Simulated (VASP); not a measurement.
Wanted: the native input for a VASP 6.6.1 run.

| Quantity | Value |
| --- | --- |
| Task | single point |
| Functional | PBE |
| Potentials or basis | VASP PAW PBE potentials, release 64 (Al, Co) |
| Cutoff | 520 eV |
| k mesh | 4 × 4 × 4 |
| Occupations | methfessel-paxton, width 0.1 eV |
| Spin | no spin polarisation |
| Dipole correction | no |
| Further INCAR settings | LREAL = Auto; ALGO = Normal; EDIFF = 1e-06; NBANDS = 118 |

The structure of AlCo lies in POSCAR:

```
AlCo
1.0
    0.0000000000      5.7030923043      5.7030923043
    5.7030923043      0.0000000000      5.7030923043
    5.7030923043      5.7030923043      0.0000000000
Al Co
16 16
Direct
    0.0000000000      0.0000000000      0.0000000000
    0.2500000000      0.2500000000      0.2500000000
    0.0000000000      0.0000000000      0.5000000000
    0.2500000000      0.2500000000      0.7500000000
    0.0000000000      0.5000000000      0.0000000000
    0.2500000000      0.7500000000      0.2500000000
    0.0000000000      0.5000000000      0.5000000000
    0.2500000000      0.7500000000      0.7500000000
    0.5000000000      0.0000000000      0.0000000000
    0.7500000000      0.2500000000      0.2500000000
    0.5000000000      0.0000000000      0.5000000000
    0.7500000000      0.2500000000      0.7500000000
    0.5000000000      0.5000000000      0.0000000000
    0.7500000000      0.7500000000      0.2500000000
    0.5000000000      0.5000000000      0.5000000000
    0.7500000000      0.7500000000      0.7500000000
    0.1250000000      0.1250000000      0.1250000000
    0.3750000000      0.3750000000      0.3750000000
    0.1250000000      0.1250000000      0.6250000000
    0.3750000000      0.3750000000      0.8750000000
    0.1250000000      0.6250000000      0.1250000000
    0.3750000000      0.8750000000      0.3750000000
    0.1250000000      0.6250000000      0.6250000000
    0.3750000000      0.8750000000      0.8750000000
    0.6250000000      0.1250000000      0.1250000000
    0.8750000000      0.3750000000      0.3750000000
    0.6250000000      0.1250000000      0.6250000000
    0.8750000000      0.3750000000      0.8750000000
    0.6250000000      0.6250000000      0.1250000000
    0.8750000000      0.8750000000      0.3750000000
    0.6250000000      0.6250000000      0.6250000000
    0.8750000000      0.8750000000      0.8750000000
```

One way to write it, as run:

INCAR

```
SYSTEM = AlCo
ALGO = Normal
EDIFF = 1E-6
ENCUT = 520
GGA = PE
ISIF = 2
ISMEAR = 1
LASPH = .TRUE.
LCHARG = .FALSE.
LREAL = Auto
LWAVE = .FALSE.
NBANDS = 118
NELM = 60
PREC = Accurate
SIGMA = 0.1
```

KPOINTS

```
k-points
0
G
  4 4 4
  0 0 0
```

Potentials or basis: VASP PAW PBE potentials, release 64 (Al, Co).

Launch:

```console
$ cat potpaw_PBE.64/Al/POTCAR potpaw_PBE.64/Co/POTCAR > POTCAR
$ mpirun -np 1 vasp_std > vasp.out
```

Results of the run:

```json
{
 "Pressure": "0.0 GPa",
 "Band gap on the k mesh": "zero (bands 96 and 97 overlap by 0.32 eV)"
}
```

Caveat: the run has no spin polarisation.

Wall time 5.5 min on 1 thread of Intel(R) Xeon(R) 6975P-C (Granite Rapids), with other jobs on the host, peak memory 0.61 GiB.
